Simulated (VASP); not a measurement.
# Ba (Im-3m) in VASP: further runs

The runs below take Ba through single point, relaxation of cell and atoms, with BLYP.

Everything below comes from runs of VASP 6.6.1. Logs are shortened: lines on timing, memory, paths and dates and some standing lists are left out, and cuts for length are marked.

## 1. The cell of the first run

It takes space group Im-3m (No. 229, cubic). Conventional cell: a = 4.963 Å, b = 4.963 Å, c = 4.963 Å, α = 90.00°, β = 90.00°, γ = 90.00°. Ba (site symmetry m-3m) has 14 Ba at 4.30 to 4.96 Å within 5.6 Å.

## 2. Single point, BLYP (61.12 Å³/atom)

INCAR

```
AGGAC = 1.0
AGGAX = 1.0
ALDAC = 0.0
ALDAX = 1.0
ALGO = Normal
EDIFF = 1E-7
ENCUT = 520
GGA = B5
ISIF = 2
ISMEAR = -1
LASPH = True
LCHARG = True
LELF = True
LREAL = False
LVHAR = True
LWAVE = False
NBANDS = 11
NELM = 100
PREC = Accurate
SIGMA = 0.1
```

KPOINTS

```
k-points
0
Gamma
  14 14 14
```

POSCAR

```
Ba
1.0
   -2.4814995176      2.4814995176      2.4814995176
    2.4814995176     -2.4814995176      2.4814995176
    2.4814995176      2.4814995176     -2.4814995176
Ba
1
Direct
    0.0000000000      0.0000000000      0.0000000000
```

Potentials or basis: VASP PAW PBE potentials, release 64 (Ba_sv).

Run with:

```console
$ cat potpaw_PBE.64/Ba_sv/POTCAR > POTCAR
$ mpirun -np 1 vasp_std > vasp.out
```

OUTCAR:

```text
EDIFF = 1E-7
   ENCUT = 520
   GGA = B5
   ISIF = 2
   ISMEAR = -1
   LASPH = True
   LREAL = False
   NELM = 100
   PREC = Accurate

 ion  position               nearest neighbor table
   1  0.000  0.000  0.000-

  LATTYP: Found a body centered cubic cell.
 ALAT       =     4.9629990352

  Lattice vectors:

 A1 = (  -2.4814995176,   2.4814995176,   2.4814995176)
 A2 = (   2.4814995176,  -2.4814995176,   2.4814995176)
 A3 = (   2.4814995176,   2.4814995176,  -2.4814995176)

Analysis of symmetry for initial positions (statically):
=====================================================================
 Subroutine PRICEL returns:
 Original cell was already a primitive cell.

 Routine SETGRP: Setting up the symmetry group for a
 body centered cubic supercell.

 Subroutine GETGRP returns: Found 48 space group operations
 (whereof 48 operations were pure point group operations)
 out of a pool of 48 trial point group operations.

The static configuration has the point symmetry O_h .

Analysis of symmetry for dynamics (positions and initial velocities):
=====================================================================
 Subroutine PRICEL returns:
 Original cell was already a primitive cell.

 Routine SETGRP: Setting up the symmetry group for a
 body centered cubic supercell.

 Subroutine GETGRP returns: Found 48 space group operations
 (whereof 48 operations were pure point group operations)
 out of a pool of 48 trial point group operations.

The dynamic configuration has the point symmetry O_h .

 Subroutine INISYM returns: Found 48 space group operations
 (whereof 48 operations are pure point group operations),
 and found     1 'primitive' translations

----------------------------------------------------------------------------------------

                                     Primitive cell

  volume of cell :      61.1227

  direct lattice vectors                    reciprocal lattice vectors
    -2.481499518  2.481499518  2.481499518     0.000000000  0.201491073  0.201491073
     2.481499518 -2.481499518  2.481499518     0.201491073  0.000000000  0.201491073
     2.481499518  2.481499518 -2.481499518     0.201491073  0.201491073  0.000000000

  length of vectors
     4.298083243  4.298083243  4.298083243     0.284951408  0.284951408  0.284951408

  position of ions in fractional coordinates (direct lattice)
     0.000000000  0.000000000  0.000000000

  ion indices of the primitive-cell ions
   primitive index   ion index
                 1           1

----------------------------------------------------------------------------------------

 KPOINTS: k-points

Automatic generation of k-mesh.
 Grid dimensions read from file:
 generate k-points for:   14   14   14

 Generating k-lattice:

  Cartesian coordinates                     Fractional coordinates (reciprocal lattice)
     0.000000000  0.014392219  0.014392219     0.071428571  0.000000000  0.000000000
     0.014392219  0.000000000  0.014392219     0.000000000  0.071428571  0.000000000
     0.014392219  0.014392219  0.000000000     0.000000000  0.000000000  0.071428571

  Length of vectors
     0.020353672  0.020353672  0.020353672

  Shift w.r.t. Gamma in fractional coordinates (k-lattice)
     0.000000000  0.000000000  0.000000000

 Subroutine IBZKPT returns following result:
 ===========================================

 Found    104 irreducible k-points:

 Following reciprocal coordinates:
            Coordinates               Weight
  0.000000  0.000000  0.000000      1.000000
  0.071429  0.000000  0.000000     12.000000
  0.142857  0.000000  0.000000     12.000000
  0.214286  0.000000  0.000000     12.000000
  0.285714  0.000000  0.000000     12.000000
  0.357143  0.000000  0.000000     12.000000
[... 16 lines left out ...]
  0.285714  0.285714  0.000000     24.000000
  0.357143  0.285714 -0.000000     24.000000
 [... further k-points ...]
   k-points           NKPTS =    104   k-points in BZ     NKDIM =    104   number of bands    NBANDS=     11
   number of dos      NEDOS =    301   number of ions     NIONS =      1
   total plane-waves  NPLWV =  32768
   dimension x,y,z NGX =    32 NGY =   32 NGZ =   32
   dimension x,y,z NGXF=    64 NGYF=   64 NGZF=   64
   ions per type =               1
   NGX,Y,Z   is equivalent  to a cutoff of  12.38, 12.38, 12.38 a.u.
   NGXF,Y,Z  is equivalent  to a cutoff of  24.75, 24.75, 24.75 a.u.
 SYSTEM =  unknown system
   PREC   = accura    normal or accurate (medium, high low for compatibility)
   ISTART =      0    job   : 0-new  1-cont  2-samecut
   ICHARG =      2    charge: 1-file 2-atom 10-const
   ISPIN  =      1    spin polarized calculation?
   LNONCOLLINEAR =      F non collinear calculations
   LSORBIT =      F    spin-orbit coupling
   LASPH  =      T    aspherical Exc in radial PAW
   ENCUT  =  520.0 eV  38.22 Ry    6.18 a.u.   7.99  7.99  7.99*2*pi/ulx,y,z
   NELM   =    100;   NELMIN=  2; NELMDL= -5     # of ELM steps
   EDIFF  = 0.1E-06   stopping-criterion for ELM
   LREAL  =      F    real-space projection
   EDIFFG = 0.1E-05   stopping-criterion for IOM
   NSW    =      0    number of steps for IOM
   IBRION =     -1    ionic relax: 0-MD 1-quasi-New 2-CG
   NFREE  =      0    steps in history (QN), initial steepest desc. (CG)
   ISIF   =      2    stress and relaxation
   ISYM   =      2    0-nonsym 1-usesym 2-fastsym
   POTIM  = 0.5000    time-step for ionic-motion
   TEBEG  =    0.0;   TEEND  =   0.0 temperature during run
   PSTRESS=    0.0 pullay stress
   NELECT =      10.0000    total number of electrons
   NUPDOWN=      -1.0000    fix difference up-down
   EMIN   =  10.00;   EMAX   =-10.00  energy-range for DOS
   EFERMI =   0.00;   METHOD = LEGACY
   ISMEAR =    -1;   SIGMA  =   0.10  broadening in eV -4-tet -1-fermi 0-gaus
   EFERMI_NEDOS =   21; number of points for ismear=-14 and -15
   IALGO  =     38    algorithm
   IMIX   =      4    mixing-type and parameters
     AMIX     =   0.40;   BMIX     =  1.00
     AMIX_MAG =   1.60;   BMIX_MAG =  1.00
  volume/ion in A,a.u.               =      61.12       412.48
  Fermi-wavevector in a.u.,A,eV,Ry     =   0.895380  1.692023 10.907859  0.801705
  Thomas-Fermi vector in A             =   2.017704
   LORBIT       =      0    0 simple, 1 ext, 2 COOP (PROOUT), +10 PAW based schemes
   GGA     = B5    functional components
   LHFCALC =     F    Hartree Fock is set to
   AEXX    =    0.0000 exact exchange contribution
   IVDW    =     0    specifies the selected vdW correction
   LEPSILON=     F    determine dielectric tensor
   LRPA    =     F    only Hartree local field effects (RPA)
 non-spin polarized calculation
  energy-cutoff  :      520.00
  volume of cell :       61.12
 maximum number of plane-waves:      1686
   NGX = 15   NGY = 15   NGZ = 15

 number of electron      10.0000000 magnetization

 number of electron       9.9999998 magnetization

 Free energy of the ion-electron system (eV)
  ---------------------------------------------------
  ext. energy  EPLUGINS =         0.00000000
  ---------------------------------------------------
  free energy    TOTEN  =        -1.25074036 eV

  energy without entropy =       -1.20627213  energy(sigma->0) =       -1.22850625

 E-fermi :   2.2468     XC(G=0):  -7.0242

 val. band max:        2.2352531445   @ k =   0.3571   0.2857  -0.0000
 cond. band min:       2.2774300677   @ k =  -0.4286  -0.4286   0.2143
 fundamental gap:      0.0421769232
 Fermi energy:         2.2467904663

 k-point     1 :       0.0000    0.0000    0.0000
  band No.  band energies     occupation
      1     -26.6668      2.00000
      2     -11.6561      2.00000
      3     -11.6561      2.00000
      4     -11.6561      2.00000
      5      -0.4547      2.00000
      6       3.9815      0.00000
      7       3.9815      0.00000
      8       3.9815      0.00000
      9       5.3695      0.00000
     10       5.3695      0.00000
     11       9.3793      0.00000

 k-point     2 :       0.0714    0.0000    0.0000
  band No.  band energies     occupation
      1     -26.6644      2.00000
      2     -11.6830      2.00000
      3     -11.6643      2.00000
      4     -11.6562      2.00000
      5      -0.3546      2.00000
      6       3.9038      0.00000
      7       3.9466      0.00000
      8       4.0818      0.00000
      9       5.2404      0.00000
     10       5.3656      0.00000
     11       9.4888      0.00000

 k-point     3 :       0.1429    0.0000    0.0000
  band No.  band energies     occupation
      1     -26.6575      2.00000
      2     -11.7571      2.00000
      3     -11.6872      2.00000
      4     -11.6568      2.00000
      5      -0.0698      2.00000
      6       3.7048      0.00000
      7       3.7908      0.00000
      8       4.3788      0.00000
      9       5.0651      0.00000
     10       5.3681      0.00000
     11       9.7431      0.00000

 k-point     4 :       0.2143    0.0000    0.0000
  band No.  band energies     occupation
      1     -26.6476      2.00000
      2     -11.8612      2.00000
      3     -11.7200      2.00000
      4     -11.6575      2.00000
      5       0.3498      2.00000
      6       3.4545      0.00001
      7       3.5113      0.00001
      8       4.8601      0.00000
      9       5.0757      0.00000
     10       5.4068      0.00000
     11       9.8306      0.00000

 k-point     5 :       0.2857    0.0000    0.0000
  band No.  band energies     occupation
      1     -26.6366      2.00000
      2     -11.9728      2.00000
      3     -11.7559      2.00000
      4     -11.6584      2.00000
      5       0.8070      2.00000
      6       3.2135      0.00013
      7       3.2869      0.00006
      8       5.2208      0.00000
      9       5.5025      0.00000
     10       5.5046      0.00000
     11       9.4060      0.00000
[... 211 lines left out ...]
 k-point    21 :       0.2857    0.2143   -0.0000
  band No.  band energies     occupation
      1     -26.6172      2.00000
      2     -12.0746      2.00000
      3     -11.8639      2.00000
      4     -11.7075      2.00000
      5       1.8123      1.97438
      6       2.7621      0.01149
      7       3.1372      0.00027
      8       5.2241      0.00000
      9       5.8325      0.00000
     10       7.2812      0.00000
     11       8.3325      0.00000

 k-point    22 :       0.3571    0.2143    0.0000
  band No.  band energies     occupation
      1     -26.6134      2.00000
      2     -12.0883      2.00000
      3     -11.8966      2.00000
      4     -11.7103      2.00000
      5       1.9240      1.92372
      6       2.8167      0.00667
      7       3.1583      0.00022
      8       5.2873      0.00000
      9       5.9227      0.00000
     10       7.6462      0.00000
     11       7.9861      0.00000

 k-point    23 :       0.2857    0.2857    0.0000
  band No.  band energies     occupation
      1     -26.6129      2.00000
      2     -12.0608      2.00000
      3     -11.9270      2.00000
      4     -11.7165      2.00000
      5       2.1286      1.53051
      6       2.7026      0.02074
      7       3.0556      0.00061
      8       5.4188      0.00000
      9       5.7748      0.00000
     10       7.5020      0.00000
     11       8.1100      0.00000

 k-point    24 :       0.3571    0.2857   -0.0000
  band No.  band energies     occupation
      1     -26.6113      2.00000
      2     -12.0415      2.00000
      3     -11.9645      2.00000
      4     -11.7191      2.00000
      5       2.2353      1.05762
      6       2.7778      0.00983
      7       2.9409      0.00193
      8       5.5219      0.00000
      9       5.8166      0.00000
     10       7.1405      0.00000
     11       8.5631      0.00000

 [... further k-points ...]

------------------------ aborting loop because EDIFF is reached ----------------------------------------

  FORCE on cell =-STRESS in cart. coord.  units (eV):
  Direction    XX          YY          ZZ          XY          YZ          ZX
  --------------------------------------------------------------------------------------
  -------------------------------------------------------------------------------------
  Total        0.3335985      0.3335985      0.3335985      0.0000000      0.0000000     -0.0000000
  in kB        8.7444408      8.7444408      8.7444408      0.0000000      0.0000000     -0.0000000
  external PRESSURE =       8.7444408 kB  Pullay stress =       0.0000000 kB

 VOLUME and BASIS-vectors are now :
 -----------------------------------------------------------------------------
  energy-cutoff  :      520.00
  volume of cell :       61.12
      direct lattice vectors                 reciprocal lattice vectors
    -2.481499518  2.481499518  2.481499518     0.000000000  0.201491073  0.201491073
     2.481499518 -2.481499518  2.481499518     0.201491073  0.000000000  0.201491073
     2.481499518  2.481499518 -2.481499518     0.201491073  0.201491073  0.000000000

 POSITION                                       TOTAL-FORCE (eV/Angst)
 -----------------------------------------------------------------------------------
      0.00000      0.00000      0.00000        -0.000000      0.000000     -0.000000
 -----------------------------------------------------------------------------------
    total drift:                               -0.000000      0.000000      0.000000

  FREE ENERGIE OF THE ION-ELECTRON SYSTEM (eV)
  ---------------------------------------------------
  free  energy   TOTEN  =        -1.2507403591 eV

  energy  without entropy=       -1.2062721315  energy(sigma->0) =       -1.22850625
```

It took 61 s on 1 thread of Oxide Virtual Turin-like, shared host; peak memory 0.18 GiB.

Results:

* Free energy: -1.2507 eV
* Pressure: 0.9 GPa
* Band gap on the k mesh: zero (bands 5 and 6 overlap by 1.09 eV)

Caveat: the PAW data sets were made with another functional, which shifts forces and pressure a little; spin-orbit coupling is left out, which moves the levels of the heavy elements.

## 3. Relaxation of cell and atoms, BLYP

This run uses another cell than the first one, of 62.50 Å³/atom.

INCAR

```
SYSTEM = Ba
PREC = Accurate ; ENCUT = 600
EDIFF = 1E-6 ; ISMEAR = -1
SIGMA = 0.1 ; LREAL = .FALSE.
LASPH = .TRUE. ; NELM = 60
ALGO = Normal ; ISIF = 3
LWAVE = .FALSE. ; LCHARG = .FALSE.
GGA = B5 ; ALDAX = 1.0
AGGAX = 1.0 ; AGGAC = 1.0
ALDAC = 0.0 ; IBRION = 2
NSW = 80 ; EDIFFG = -0.01
```

KPOINTS

```
regular mesh
0
G
  9 9 9
  0 0 0
```

POSCAR

```
Ba
1.0
   -2.5000000000      2.5000000000      2.5000000000
    2.5000000000     -2.5000000000      2.5000000000
    2.5000000000      2.5000000000     -2.5000000000
Ba
1
Direct
    0.0000000000      0.0000000000      0.0000000000
```

Potentials or basis: VASP PAW PBE potentials, release 64 (Ba_sv).

Run with:

```console
$ cat potpaw_PBE.64/Ba_sv/POTCAR > POTCAR
$ mpirun -np 1 vasp_std > vasp.out
```

OUTCAR:

```text
SYSTEM = Ba
   PREC = Accurate
   ENCUT = 600
   EDIFF = 1E-6
   ISMEAR = -1
   LREAL = .FALSE.
   LASPH = .TRUE.
   NELM = 60
   ISIF = 3
   GGA = B5
   IBRION = 2
   NSW = 80
   EDIFFG = -0.01

 ion  position               nearest neighbor table
   1  0.000  0.000  0.000-

  LATTYP: Found a body centered cubic cell.
 ALAT       =     5.0000000000

  Lattice vectors:

 A1 = (  -2.5000000000,   2.5000000000,   2.5000000000)
 A2 = (   2.5000000000,  -2.5000000000,   2.5000000000)
 A3 = (   2.5000000000,   2.5000000000,  -2.5000000000)

Analysis of symmetry for initial positions (statically):
=====================================================================
 Subroutine PRICEL returns:
[... 288 lines left out ...]
 fundamental gap:      0.1293925799
 Fermi energy:         1.9426085457

 k-point     1 :       0.0000    0.0000    0.0000
  band No.  band energies     occupation
      1     -27.1221      2.00000
      2     -12.1606      2.00000
      3     -12.1606      2.00000
      4     -12.1606      2.00000
      5      -0.7214      2.00000
      6       3.5646      0.00000
      7       3.5646      0.00000
      8       3.5646      0.00000
      9       4.8364      0.00000
[... 265 lines left out ...]
 k-point    24 :      -0.4444   -0.4444    0.1111
  band No.  band energies     occupation
      1     -27.0829      2.00000
      2     -12.4973      2.00000
      3     -12.3396      2.00000
      4     -12.2206      2.00000
      5       1.5798      1.94824
      6       2.5245      0.00592
      7       2.7956      0.00039
      8       4.1739      0.00000
      9       5.5563      0.00000

 [... further k-points ...]

------------------------ aborting loop because EDIFF is reached ----------------------------------------

  FORCE on cell =-STRESS in cart. coord.  units (eV):
  Direction    XX          YY          ZZ          XY          YZ          ZX
  --------------------------------------------------------------------------------------
  -------------------------------------------------------------------------------------
  Total       -0.0003740     -0.0003740     -0.0003740      0.0000000      0.0000000     -0.0000000
  in kB       -0.0089498     -0.0089498     -0.0089498      0.0000000      0.0000000     -0.0000000
  external PRESSURE =      -0.0089498 kB  Pullay stress =       0.0000000 kB
[... 16 lines left out ...]
  FREE ENERGIE OF THE ION-ELECTRON SYSTEM (eV)
  ---------------------------------------------------
  free  energy   TOTEN  =        -1.2654762786 eV

  energy  without entropy=       -1.2181748570  energy(sigma->0) =       -1.24182557

 reached required accuracy - stopping structural energy minimisation
```

OSZICAR:

```text
N       E                     dE             d eps       ncg     rms          rms(c)
DAV:   1     0.640526795147E+02    0.64053E+02   -0.47505E+03   630   0.103E+03
DAV:   2     0.136518674159E+01   -0.62687E+02   -0.61096E+02   804   0.157E+02
DAV:   3    -0.118516909973E+01   -0.25504E+01   -0.25419E+01   778   0.381E+01
[... 31 lines left out ...]
DAV:   2    -0.126563471302E+01    0.56730E-03   -0.11015E-03   637   0.325E-01    0.549E-02
DAV:   3    -0.126546841317E+01    0.16630E-03   -0.95900E-04   866   0.211E-01    0.156E-02
DAV:   4    -0.126547036392E+01   -0.19507E-05   -0.90328E-06   652   0.266E-02    0.126E-02
DAV:   5    -0.126547612925E+01   -0.57653E-05   -0.71848E-06   869   0.170E-02    0.201E-03
DAV:   6    -0.126547627861E+01   -0.14936E-06   -0.58307E-08   324   0.201E-03
   4 F= -.12654763E+01 E0= -.12418256E+01  d E =-.851296E-02
```

It took 2.8 min on 1 thread of Oxide Virtual Turin-like, shared host; peak memory 0.18 GiB.

Results:

* Free energy: -1.2655 eV
* Relaxed volume: 66.95 Å³/atom
* Relaxed cell: a = 4.431 Å, b = 4.431 Å, c = 4.431 Å, α = 109.47°, β = 109.47°, γ = 109.47°
* Space group after relaxing (to 0.1 Å): Im-3m (No. 229)
* Energy gained by relaxing: 8.5 meV/atom
* Ionic steps: 4
* Pressure after relaxing: 0.0 GPa
* Band gap on the k mesh: zero (bands 5 and 6 overlap by 0.85 eV)

The path:
| step | energy change (eV) | largest force (eV/Å) | pressure (GPa) | volume (Å³) |
| --- | --- | --- | --- | --- |
| 1 | 0.0000 | 0.0000 | 0.63 | 62.50 |
| 2 | -0.0065 | 0.0000 | 0.29 | 64.75 |
| 3 | -0.0085 | 0.0000 | 0.03 | 66.72 |
| 4 | -0.0085 | 0.0000 | 0.00 | 66.95 |

Final structure:
```
Ba
1.0
    -2.55799    2.55799    2.55799
     2.55799   -2.55799    2.55799
     2.55799    2.55799   -2.55799
Ba
1
Direct
  0.00000 0.00000 0.00000
```

Caveat: the PAW data sets were made with another functional, which shifts forces and pressure a little; spin-orbit coupling is left out, which moves the levels of the heavy elements. Zero-point motion and thermal expansion aren't in these numbers.

(Part 1 of 2 ends here.)

The gap in the log of VASP goes by the Fermi energy; the results here count the filled bands.